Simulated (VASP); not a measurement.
Set up this calculation in VASP 6.6.1, as the native input.

| Quantity | Value |
| --- | --- |
| Task | relaxation of shape and atoms at fixed volume |
| Functional | r2SCAN |
| Potentials or basis | VASP PAW PBE potentials, release 64 (Zn, O) |
| Cutoff | 600 eV |
| k mesh | 12 × 12 × 6 |
| Occupations | gaussian, width 0.02 eV |
| Spin | no spin polarisation |
| Dipole correction | no |
| Further INCAR settings | ALGO = Normal; EDIFF = 1e-06; IBRION = 2; EDIFFG = -0.01; NSW = 50; ISIF = 4 |

ZnO:

```
Zn O
1.0
     3.29865    0.00000    0.00000
    -1.64932    2.85671    0.00000
     0.00000    0.00000    5.31361
Zn O
2 2
Direct
  0.33333 0.66667 0.49969
  0.66667 0.33333 0.99969
  0.66667 0.33333 0.37932
  0.33333 0.66667 0.87932
```

The input as run:

POSCAR

```
ZnO
1.0
    3.2986494483      0.0000000000      0.0000000000
   -1.6493247241      2.8567142204      0.0000000000
    0.0000000000      0.0000000000      5.3136118666
Zn O
2 2
Direct
    0.3333333333      0.6666666667      0.4996921305
    0.6666666667      0.3333333333     -0.0003078695
    0.6666666667      0.3333333333      0.3793178695
    0.3333333333      0.6666666667      0.8793178695
```

INCAR.step1

```
PREC = Accurate
ENCUT = 600
ISMEAR = 0
SIGMA = 0.02
LREAL = False
LASPH = True
NELM = 60
GGA = PE
ALGO = Normal
EDIFF = 1E-4
LWAVE = True
LCHARG = False
```

INCAR.step2

```
PREC = Accurate
ENCUT = 600
EDIFF = 1E-6
ISMEAR = 0
SIGMA = 0.02
LREAL = False
LASPH = True
NELM = 60
ALGO = Normal
ISIF = 4
LWAVE = False
LCHARG = False
METAGGA = R2SCAN
LMIXTAU = True
IBRION = 2
NSW = 50
EDIFFG = -0.01
ISTART = 1
```

KPOINTS

```
Automatic mesh
0
Gamma
  12 12 6
```

Potentials or basis: VASP PAW PBE potentials, release 64 (Zn, O).

Launch:

```sh
$ cat potpaw_PBE.64/Zn/POTCAR potpaw_PBE.64/O/POTCAR > POTCAR
$ cp INCAR.step1 INCAR
$ mpirun -np 1 vasp_std > vasp.out
$ cp INCAR.step2 INCAR
$ mpirun -np 1 vasp_std > vasp.out
```

Results of the run:

```
Energy gained by relaxing    : 0.0 meV/atom
Ionic steps                  : 2
Pressure after relaxing      : -7.1 GPa
Largest force after relaxing : 0.004 eV/Å
Band gap on the k mesh       : 1.14 eV
```

Caveat: the PAW data sets were made with another functional, which shifts forces and pressure a little.

Run time: 7.6 min on 1 thread of Intel(R) Xeon(R) 6975P-C (Granite Rapids) (shared host), peak memory 0.25 GiB.
